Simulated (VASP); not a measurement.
A run of VASP 6.6.1 is set up as follows.

The input INCAR:

```
ALGO     = Normal         # electronic algorithm
EDIFF    = 1E-8           # SCF threshold, eV
ENCUT    = 500            # plane-wave cutoff, eV
GGA_COMPAT= F            
IBRION   = 8              # ionic algorithm
ISIF     = 2              # what is computed and relaxed
ISMEAR   = 1              # smearing method
LASPH    = T              # aspherical terms in the spheres
LCHARG   = F              # write CHGCAR
LEPSILON = T              # dielectric tensor by DFPT
LREAL    = F              # projectors in reciprocal space
LWAVE    = F              # write WAVECAR
NBANDS   = 11             # bands
NELM     = 120            # most SCF steps
NSW      = 1              # ionic steps
PREC     = Accurate       # precision mode
SIGMA    = 0.05           # smearing width, eV
```

KPOINTS

```
k-points
0
Gamma
  8 8 8
```

Contents of POSCAR:

```
BP
1.0
    0.0000000000      2.2453812733      2.2453812733
    2.2453812733      0.0000000000      2.2453812733
    2.2453812733      2.2453812733      0.0000000000
B P
1 1
Direct
    0.0000000000      0.0000000000      0.0000000000
    0.7500000000      0.7500000000      0.7500000000
```

Potentials or basis: VASP PAW LDA potentials, release 64 (B, P).

The run is started by

```console
$ cat potpaw_LDA.64/B/POTCAR potpaw_LDA.64/P/POTCAR > POTCAR
$ mpirun -np 1 vasp_std > vasp.out
```

(1) What does it give for the electronic dielectric tensor (diagonal)?

(2) Estimate the Born charges (mean of the diagonal).

(3) What does it give for the highest phonon frequency at Γ, LO-TO splitting left out?

## Answers

(1) 9.52.

(2) B -0.62; P +0.62 e.

(3) 815 cm⁻¹.

Cost: the LDA phonon run behind this took 1.8 min of wall time on one MPI rank of Intel Xeon (Emerald Rapids). The host was shared with other jobs, which can slow a run.
